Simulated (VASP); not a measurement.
# TiN (Fm-3m) in VASP: single point with PBE+D3(BJ)

Aim: the single point of TiN with PBE+D3(BJ).

Everything below comes from runs of VASP 6.6.1. Logs are shortened: lines on timing, memory, paths and dates and some standing lists are left out, and cuts for length are marked.

## (1) The cell of the first run

The structure is cubic, space group Fm-3m (No. 225). The conventional cell has a = 4.205 Å, b = 4.205 Å, c = 4.205 Å, α = 90.00°, β = 90.00°, γ = 90.00°. Within 2.8 Å of Ti (site symmetry m-3m) lie 6 N at 2.10 Å. Within 2.8 Å of N (site symmetry m-3m) lie 6 Ti at 2.10 Å.

## (2) Single point, PBE+D3(BJ)

The input, INCAR:

```
PREC = Accurate ; ENCUT = 600
EDIFF = 1E-6 ; ISMEAR = 0
SIGMA = 0.1 ; LREAL = False
LASPH = True ; NELM = 120
ALGO = Normal ; ISIF = 2
LWAVE = False ; LCHARG = False
GGA = PE ; IVDW = 12
NBANDS = 16 ; GGA_COMPAT = False
```

The input, KPOINTS:

```
regular mesh
0
Gamma
  18 18 18
```

The input, POSCAR:

```
TiN
1.0
    0.0000000000      2.1027307799      2.1027307799
    2.1027307799      0.0000000000      2.1027307799
    2.1027307799      2.1027307799      0.0000000000
Ti N
1 1
Direct
    0.0000000000      0.0000000000      0.0000000000
    0.5000000000      0.5000000000      0.5000000000
```

Potentials or basis: VASP PAW PBE potentials, release 64 (Ti_sv, N).

On the command line:

```bash
cat potpaw_PBE.64/Ti_sv/POTCAR potpaw_PBE.64/N/POTCAR > POTCAR
mpirun -np 1 vasp_std > vasp.out
```

OUTCAR:

```text
PREC = Accurate
   ENCUT = 600
   EDIFF = 1E-6
   ISMEAR = 0
   LREAL = False
   LASPH = True
   NELM = 120
   ISIF = 2
   GGA = PE
   IVDW = 12
 IVDW          = 12

 ion  position               nearest neighbor table
   1  0.000  0.000  0.000-   2 2.10   2 2.10   2 2.10   2 2.10   2 2.10   2 2.10
   2  0.500  0.500  0.500-   1 2.10   1 2.10   1 2.10   1 2.10   1 2.10   1 2.10

  LATTYP: Found a face centered cubic cell.
 ALAT       =     4.2054615598

  Lattice vectors:

 A1 = (   0.0000000000,   2.1027307799,   2.1027307799)
 A2 = (   2.1027307799,   0.0000000000,   2.1027307799)
 A3 = (   2.1027307799,   2.1027307799,   0.0000000000)

Analysis of symmetry for initial positions (statically):
=====================================================================
 Subroutine PRICEL returns:
 Original cell was already a primitive cell.

 Routine SETGRP: Setting up the symmetry group for a
 face centered cubic supercell.

 Subroutine GETGRP returns: Found 48 space group operations
 (whereof 48 operations were pure point group operations)
 out of a pool of 48 trial point group operations.

The static configuration has the point symmetry O_h .

Analysis of symmetry for dynamics (positions and initial velocities):
=====================================================================
 Subroutine PRICEL returns:
 Original cell was already a primitive cell.

 Routine SETGRP: Setting up the symmetry group for a
 face centered cubic supercell.

 Subroutine GETGRP returns: Found 48 space group operations
 (whereof 48 operations were pure point group operations)
 out of a pool of 48 trial point group operations.

The dynamic configuration has the point symmetry O_h .

 Subroutine INISYM returns: Found 48 space group operations
 (whereof 48 operations are pure point group operations),
 and found     1 'primitive' translations

----------------------------------------------------------------------------------------

                                     Primitive cell

  volume of cell :      18.5944

  direct lattice vectors                    reciprocal lattice vectors
     0.000000000  2.102730780  2.102730780    -0.237786028  0.237786028  0.237786028
     2.102730780  0.000000000  2.102730780     0.237786028 -0.237786028  0.237786028
     2.102730780  2.102730780  0.000000000     0.237786028  0.237786028 -0.237786028

  length of vectors
     2.973710387  2.973710387  2.973710387     0.411857482  0.411857482  0.411857482

  position of ions in fractional coordinates (direct lattice)
     0.000000000  0.000000000  0.000000000
     0.500000000  0.500000000  0.500000000

  ion indices of the primitive-cell ions
   primitive index   ion index
                 1           1
                 2           2

----------------------------------------------------------------------------------------

 KPOINTS: regular mesh

Automatic generation of k-mesh.
 Grid dimensions read from file:
 generate k-points for:   18   18   18

 Generating k-lattice:

  Cartesian coordinates                     Fractional coordinates (reciprocal lattice)
    -0.013210335  0.013210335  0.013210335     0.055555556  0.000000000  0.000000000
     0.013210335 -0.013210335  0.013210335     0.000000000  0.055555556  0.000000000
     0.013210335  0.013210335 -0.013210335     0.000000000  0.000000000  0.055555556

  Length of vectors
     0.022880971  0.022880971  0.022880971

  Shift w.r.t. Gamma in fractional coordinates (k-lattice)
     0.000000000  0.000000000  0.000000000

 Subroutine IBZKPT returns following result:
 ===========================================

 Found    195 irreducible k-points:

 Following reciprocal coordinates:
            Coordinates               Weight
  0.000000  0.000000  0.000000      1.000000
  0.055556  0.000000  0.000000      8.000000
  0.111111  0.000000  0.000000      8.000000
  0.166667  0.000000  0.000000      8.000000
  0.222222  0.000000  0.000000      8.000000
  0.277778  0.000000  0.000000      8.000000
[... 16 lines left out ...]
 -0.277778  0.055556  0.000000     24.000000
 -0.222222  0.055556  0.000000     24.000000
 [... further k-points ...]
   k-points           NKPTS =    195   k-points in BZ     NKDIM =    195   number of bands    NBANDS=     16
   number of dos      NEDOS =    301   number of ions     NIONS =      2
   total plane-waves  NPLWV =  13824
   dimension x,y,z NGX =    24 NGY =   24 NGZ =   24
   dimension x,y,z NGXF=    48 NGYF=   48 NGZF=   48
   ions per type =               1   1
   NGX,Y,Z   is equivalent  to a cutoff of  13.42, 13.42, 13.42 a.u.
   NGXF,Y,Z  is equivalent  to a cutoff of  26.83, 26.83, 26.83 a.u.
 SYSTEM =  unknown system
   PREC   = accura    normal or accurate (medium, high low for compatibility)
   ISTART =      0    job   : 0-new  1-cont  2-samecut
   ICHARG =      2    charge: 1-file 2-atom 10-const
   ISPIN  =      1    spin polarized calculation?
   LNONCOLLINEAR =      F non collinear calculations
   LSORBIT =      F    spin-orbit coupling
   LASPH  =      T    aspherical Exc in radial PAW
   ENCUT  =  600.0 eV  44.10 Ry    6.64 a.u.   5.94  5.94  5.94*2*pi/ulx,y,z
   NELM   =    120;   NELMIN=  2; NELMDL= -5     # of ELM steps
   EDIFF  = 0.1E-05   stopping-criterion for ELM
   LREAL  =      F    real-space projection
   EDIFFG = 0.1E-04   stopping-criterion for IOM
   NSW    =      0    number of steps for IOM
   IBRION =     -1    ionic relax: 0-MD 1-quasi-New 2-CG
   NFREE  =      0    steps in history (QN), initial steepest desc. (CG)
   ISIF   =      2    stress and relaxation
   ISYM   =      2    0-nonsym 1-usesym 2-fastsym
   POTIM  = 0.5000    time-step for ionic-motion
   TEBEG  =    0.0;   TEEND  =   0.0 temperature during run
   PSTRESS=    0.0 pullay stress
   NELECT =      17.0000    total number of electrons
   NUPDOWN=      -1.0000    fix difference up-down
   EMIN   =  10.00;   EMAX   =-10.00  energy-range for DOS
   EFERMI =   0.00;   METHOD = LEGACY
   ISMEAR =     0;   SIGMA  =   0.10  broadening in eV -4-tet -1-fermi 0-gaus
   EFERMI_NEDOS =   21; number of points for ismear=-14 and -15
   IALGO  =     38    algorithm
   IMIX   =      4    mixing-type and parameters
     AMIX     =   0.40;   BMIX     =  1.00
     AMIX_MAG =   1.60;   BMIX_MAG =  1.00
  volume/ion in A,a.u.               =       9.30        62.74
  Fermi-wavevector in a.u.,A,eV,Ry     =   1.588903  3.002592 34.349455  2.524614
  Thomas-Fermi vector in A             =   2.687835
   LORBIT       =      0    0 simple, 1 ext, 2 COOP (PROOUT), +10 PAW based schemes
   GGA     = PE    functional components
   LHFCALC =     F    Hartree Fock is set to
   AEXX    =    0.0000 exact exchange contribution
   IVDW    =    12    specifies the selected vdW correction
   LEPSILON=     F    determine dielectric tensor
   LRPA    =     F    only Hartree local field effects (RPA)
 non-spin polarized calculation
 Gauss-broadening in eV      SIGMA  =   0.10
  energy-cutoff  :      600.00
  volume of cell :       18.59
 maximum number of plane-waves:       636
   NGX = 11   NGY = 11   NGZ = 11

 number of electron      16.9999998 magnetization

 Free energy of the ion-electron system (eV)
  ---------------------------------------------------
  ext. energy  EPLUGINS =         0.00000000
  ---------------------------------------------------
  free energy    TOTEN  =       -19.62298606 eV

  energy without entropy =      -19.61890120  energy(sigma->0) =      -19.62094363

 E-fermi :  11.8048     XC(G=0): -13.1630

 val. band max:       11.7715556409   @ k =  -0.1667   0.1111   0.0000
 cond. band min:      11.8109184155   @ k =   0.1111   0.0556   0.0000
 fundamental gap:      0.0393627746
 Fermi energy:        11.8047705556

 k-point     1 :       0.0000    0.0000    0.0000
  band No.  band energies     occupation
      1     -46.0307      2.00000
      2     -21.9912      2.00000
      3     -21.9912      2.00000
      4     -21.9912      2.00000
      5      -5.4607      2.00000
      6       9.7227      2.00000
[... 8 lines left out ...]
     15      25.0544      0.00000
     16      31.8991      0.00000

 k-point     2 :       0.0556    0.0000    0.0000
  band No.  band energies     occupation
      1     -46.0275      2.00000
      2     -22.0137      2.00000
      3     -21.9930      2.00000
      4     -21.9930      2.00000
      5      -5.3976      2.00000
      6       9.3497      2.00000
[... 8 lines left out ...]
     15      25.1123      0.00000
     16      31.8101      0.00000

 k-point     3 :       0.1111    0.0000    0.0000
  band No.  band energies     occupation
      1     -46.0181      2.00000
      2     -22.0782      2.00000
      3     -21.9983      2.00000
      4     -21.9983      2.00000
      5      -5.2132      2.00000
      6       8.5519      2.00000
[... 8 lines left out ...]
     15      25.2128      0.00000
     16      31.5317      0.00000

 k-point     4 :       0.1667    0.0000    0.0000
  band No.  band energies     occupation
      1     -46.0038      2.00000
      2     -22.1756      2.00000
      3     -22.0063      2.00000
      4     -22.0063      2.00000
      5      -4.9218      2.00000
      6       7.6076      2.00000
[... 8 lines left out ...]
     15      25.1957      0.00000
     16      30.9721      0.00000

 k-point     5 :       0.2222    0.0000    0.0000
  band No.  band energies     occupation
      1     -45.9861      2.00000
      2     -22.2930      2.00000
      3     -22.0162      2.00000
      4     -22.0162      2.00000
      5      -4.5466      2.00000
      6       6.6320      2.00000
[... 8 lines left out ...]
     15      25.0153      0.00000
     16      30.1360      0.00000

 k-point     6 :       0.2778    0.0000    0.0000
  band No.  band energies     occupation
      1     -45.9673      2.00000
      2     -22.4156      2.00000
      3     -22.0266      2.00000
      4     -22.0266      2.00000
      5      -4.1184      2.00000
      6       5.6961      2.00000
[... 8 lines left out ...]
     15      24.8796      0.00000
     16      29.1472      0.00000

 k-point     7 :       0.3333    0.0000    0.0000
  band No.  band energies     occupation
      1     -45.9495      2.00000
      2     -22.5288      2.00000
      3     -22.0364      2.00000
      4     -22.0364      2.00000
      5      -3.6787      2.00000
      6       4.8576      2.00000
[... 8 lines left out ...]
     15      25.0203      0.00000
     16      28.1682      0.00000

 k-point     8 :       0.3889    0.0000    0.0000
  band No.  band energies     occupation
      1     -45.9350      2.00000
      2     -22.6196      2.00000
      3     -22.0444      2.00000
      4     -22.0444      2.00000
      5      -3.2817      2.00000
      6       4.1762      2.00000
[... 8 lines left out ...]
     15      25.3908      0.00000
     16      27.3399      0.00000

 k-point     9 :       0.4444    0.0000    0.0000
  band No.  band energies     occupation
      1     -45.9254      2.00000
      2     -22.6782      2.00000
      3     -22.0495      2.00000
      4     -22.0495      2.00000
      5      -2.9961      2.00000
      6       3.7207      2.00000
[... 8 lines left out ...]
     15      25.7546      0.00000
     16      26.7808      0.00000
[... 172 lines left out ...]
 k-point    19 :       0.5000    0.0556    0.0000
  band No.  band energies     occupation
      1     -45.9211      2.00000
      2     -22.6879      2.00000
      3     -22.0639      2.00000
      4     -22.0564      2.00000
      5      -2.9299      2.00000
      6       3.6486      2.00000
[... 8 lines left out ...]
     15      25.7892      0.00000
     16      26.5548      0.00000

 k-point    20 :      -0.4444    0.0556    0.0000
  band No.  band energies     occupation
      1     -45.9222      2.00000
      2     -22.6812      2.00000
      3     -22.0676      2.00000
      4     -22.0515      2.00000
      5      -2.9624      2.00000
      6       3.6980      2.00000
[... 8 lines left out ...]
     15      25.7302      0.00000
     16      26.5750      0.00000

 k-point    21 :      -0.3889    0.0556    0.0000
  band No.  band energies     occupation
      1     -45.9296      2.00000
      2     -22.6360      2.00000
      3     -22.0671      2.00000
      4     -22.0434      2.00000
      5      -3.1827      2.00000
      6       4.0411      2.00000
[... 8 lines left out ...]
     15      25.4431      0.00000
     16      26.9237      0.00000

 k-point    22 :      -0.3333    0.0556    0.0000
  band No.  band energies     occupation
      1     -45.9425      2.00000
      2     -22.5571      2.00000
      3     -22.0626      2.00000
      4     -22.0331      2.00000
      5      -3.5352      2.00000
      6       4.6225      2.00000
[... 8 lines left out ...]
     15      25.0784      0.00000
     16      27.5415      0.00000

 k-point    23 :      -0.2778    0.0556    0.0000
  band No.  band energies     occupation
      1     -45.9592      2.00000
      2     -22.4530      2.00000
      3     -22.0544      2.00000
      4     -22.0217      2.00000
      5      -3.9523      2.00000
      6       5.3734      2.00000
[... 8 lines left out ...]
     15      24.8725      0.00000
     16      28.3277      0.00000

 k-point    24 :      -0.2222    0.0556    0.0000
  band No.  band energies     occupation
      1     -45.9777      2.00000
      2     -22.3355      2.00000
      3     -22.0435      2.00000
      4     -22.0107      2.00000
      5      -4.3765      2.00000
      6       6.2302      2.00000
[... 8 lines left out ...]
     15      24.9555      0.00000
     16      29.1722      0.00000

 [... further k-points ...]

------------------------ aborting loop because EDIFF is reached ----------------------------------------

 Edisp (eV)   -0.96157

 E8    (eV) :    -0.4060

  FORCE on cell =-STRESS in cart. coord.  units (eV):
  Direction    XX          YY          ZZ          XY          YZ          ZX
  --------------------------------------------------------------------------------------
  -------------------------------------------------------------------------------------
  Total       0.04432     0.04432     0.04432    -0.00000    -0.00000     0.00000
  in kB       3.81920     3.81920     3.81920    -0.00000    -0.00000     0.00000
  external pressure =        3.82 kB  Pullay stress =        0.00 kB

 VOLUME and BASIS-vectors are now :
 -----------------------------------------------------------------------------
  energy-cutoff  :      600.00
  volume of cell :       18.59
      direct lattice vectors                 reciprocal lattice vectors
     0.000000000  2.102730780  2.102730780    -0.237786028  0.237786028  0.237786028
     2.102730780  0.000000000  2.102730780     0.237786028 -0.237786028  0.237786028
     2.102730780  2.102730780  0.000000000     0.237786028  0.237786028 -0.237786028

 POSITION                                       TOTAL-FORCE (eV/Angst)
 -----------------------------------------------------------------------------------
      0.00000      0.00000      0.00000        -0.000000     -0.000000      0.000000
      2.10273      2.10273      2.10273         0.000000      0.000000     -0.000000
 -----------------------------------------------------------------------------------
    total drift:                                0.000000     -0.000000     -0.000000

  FREE ENERGIE OF THE ION-ELECTRON SYSTEM (eV)
  ---------------------------------------------------
  free  energy   TOTEN  =       -20.5845525913 eV

  energy  without entropy=      -20.5804677245  energy(sigma->0) =      -20.58251016
```

Run time: 28 s. Hardware: 1 thread of Intel Xeon 8481C, shared host; peak memory 0.21 GiB.

Results:

| Property | Result |
| --- | --- |
| Free energy | -20.5846 eV |
| Pressure | 0.4 GPa |
| Band gap on the k mesh | zero (an odd number of electrons rules out a gap without spin polarisation) |
| Dispersion energy per atom | -0.481 eV |

Caveat: an odd number of electrons without spin polarisation forces a metal; a magnetic or distorted state may lie lower.

The gap in the log of VASP goes by the Fermi energy; the results here count the filled bands.